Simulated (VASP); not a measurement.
ZnO: single point with PBE

The system is ZnO.

```
CELL_PARAMETERS angstrom
3.24626 0.00000 0.00000
-1.62313 2.81134 0.00000
0.00000 0.00000 5.24043
ATOMIC_POSITIONS crystal
Zn 0.33333 0.66667 0.99797
Zn 0.66667 0.33333 0.49797
O 0.33333 0.66667 0.37703
O 0.66667 0.33333 0.87703
```

```yaml
Program: VASP 6.6.1
Task: single point
Functional: PBE
Potentials_or_basis: VASP PAW PBE potentials, release 64 (Zn, O_h)
Cutoff: 1340 eV
k_mesh: 9 × 9 × 4
Occupations: gaussian, width 0.01 eV
Spin: no spin polarisation
Dipole_correction: no
Further_INCAR_settings: ALGO = Normal; EDIFF = 1e-06; NBANDS = 26
```

| Property | Result |
| --- | --- |
| Pressure | 5.1 GPa |
| Band gap on the k mesh | 0.77 eV |

Forces in eV/Å, atoms in the order of the input:
```
Zn   0.000  0.000  0.003
Zn   0.000  0.000  0.003
O    0.000  0.000 -0.003
O    0.000  0.000 -0.003
```

Stress tensor (GPa, compression positive):
```
5.08 0.00 0.00
0.00 5.08 0.00
0.00 0.00 5.01
```

Levels at points of the mesh, in eV from the valence-band top:
```tsv
k point	band 14	band 15	band 16	band 17	band 18	band 19	band 20	band 21	band 22	band 23
(0.00, 0.00, 0.00)	-0.79	-0.79	-0.09	0.00	0.00	0.77	5.21	8.17	12.89	12.89
(0.00, 0.00, 0.50)	-2.25	-0.39	-0.39	-0.39	-0.39	3.44	3.44	10.04	10.04	13.18
```

Run time: 65 s on 1 thread of Intel(R) Xeon(R) 6975P-C (Granite Rapids), on a shared host, peak memory 0.4 GiB.

Caveat: the cell stands under pressure; semilocal functionals underestimate gaps, and a narrow one can read as zero.
